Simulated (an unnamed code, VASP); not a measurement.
## Ir in VASP and in the unnamed code

```
Ir
1.0
    -2.54401    2.18372    1.34482
     2.18372   -2.54401    1.34482
     2.91833    2.91833   -2.00469
Ir
2
Direct
  0.97801 0.02199 0.00000
  0.77199 0.22801 0.50000
```

Alike in both runs: task single point; functional LDA; k mesh 17 × 17 × 10; occupations fermi-dirac, width 0.1 eV; no spin polarisation.

|  | VASP | unnamed code |
| --- | --- | --- |
| version | VASP 6.6.1 | unnamed code |
| potentials or method | VASP PAW LDA potentials, release 64 (Ir), cutoff 520 eV | plane waves (420 eV) with PAW, scalar-relativistic |
| valence electrons in the cell | 18 | 34 |

|  | VASP | unnamed code | unnamed code less VASP |
| --- | --- | --- | --- |
| pressure (GPa) | -28.0 | -29.3 | -1.26 |
| traceless stress, the component that is largest in VASP (GPa) | -2.55 | -2.71 | -0.156 |

LDA's correlation is that of Perdew and Zunger in VASP and of Perdew and Wang (1992) in the unnamed code. VASP's potentials hold 18 valence electrons a cell and the unnamed code's 34, so a difference there can come from the potentials and not from the codes.

Neither program's run includes spin-orbit coupling.

Time and hardware:

- unnamed code: 10 s of wall time on 2 threads of an Arm Neoverse V2.

Each time is that of a single run on a shared host, so it is rough. A time includes anything else that the run computed. The unnamed code was a development build. These times show the scale of the cost.
